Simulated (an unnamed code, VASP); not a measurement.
# Mg2AlCdC6N6: VASP beside the unnamed code

```
Mg Al Cd C N
1.0
     0.00000    5.14250    5.14250
     5.14250    0.00000    5.14250
     5.14250    5.14250    0.00000
Mg Al Cd C N
2 1 1 6 6
Direct
  0.25000 0.25000 0.25000
  0.75000 0.75000 0.75000
  0.00000 0.00000 0.00000
  0.50000 0.50000 0.50000
  0.81770 0.18230 0.18230
  0.18230 0.81770 0.18230
  0.18230 0.18230 0.81770
  0.18230 0.81770 0.81770
  0.81770 0.18230 0.81770
  0.81770 0.81770 0.18230
  0.70394 0.29606 0.29606
  0.29606 0.70394 0.29606
  0.29606 0.29606 0.70394
  0.29606 0.70394 0.70394
  0.70394 0.29606 0.70394
  0.70394 0.70394 0.29606
```

Alike in both runs: task relaxation of cell and atoms; functional PBE; k mesh 4 × 4 × 4; occupations gaussian, width 0.1 eV; collinear spin.

|  | VASP | unnamed code |
| --- | --- | --- |
| version | VASP 6.6.1 | unnamed code |
| potentials or method | VASP PAW PBE potentials, release 64 (Mg, Al, Cd, C, N) | scalar-relativistic, plane waves, PAW |
| plane-wave cutoff (eV) | 600 | 420 |
| valence electrons in the cell | 73 | 97 |

The unnamed code gave:

```
gap on the k mesh at the Fermi level, each at its own relaxed structure (eV)  : none
net moment per atom (μB)                                                      : 0.06
size of the moment on the site where the two differ most (μB)                 : 0.36
relaxed volume (Å³/atom)                                                      : 21.85
relaxed length of the cell vector where the two differ most in proportion (Å) : 7.908
```

Problem. Estimate VASP's values.

Solution. gap on the k mesh at the Fermi level, each at its own relaxed structure (eV): none; net moment per atom (μB): 0.06; size of the moment on the site where the two differ most (μB): 0.11; relaxed volume (Å³/atom): 22.11; relaxed length of the cell vector where the two differ most in proportion (Å): 7.939.

Site moments also hang on the region over which each program counts them. A gap of «none» marks a metal or a gap that the smearing closes. VASP's potentials hold 73 valence electrons a cell and the unnamed code's 97, so a difference there can come from the potentials and not from the codes. The unnamed code's warnings: seeded moment not kept.

Noted on VASP's run: the standard files for N, O and F lose accuracy on very short bonds; the volume moved by over 15 %.

Time and hardware:

|  | VASP | unnamed code |
| --- | --- | --- |
| wall time | not given | 135 s |
| run on | 1 core | 1 thread |
| processor | Intel Xeon Platinum 8559C (Emerald Rapids) | Intel Xeon Platinum 8375C (Ice Lake) |
| launch command | `mpirun -np 1 vasp_std > vasp.out` | `dft run input.yaml --threads 1 --pin off --max-ram 2560MiB --backend cpu --events-out ev --progress --plain --runs-dir out` |

Each time is that of a single run on a host shared with other jobs, which can slow it. The unnamed code's time covers its whole relaxation, of 7 steps. The unnamed code was a development build.
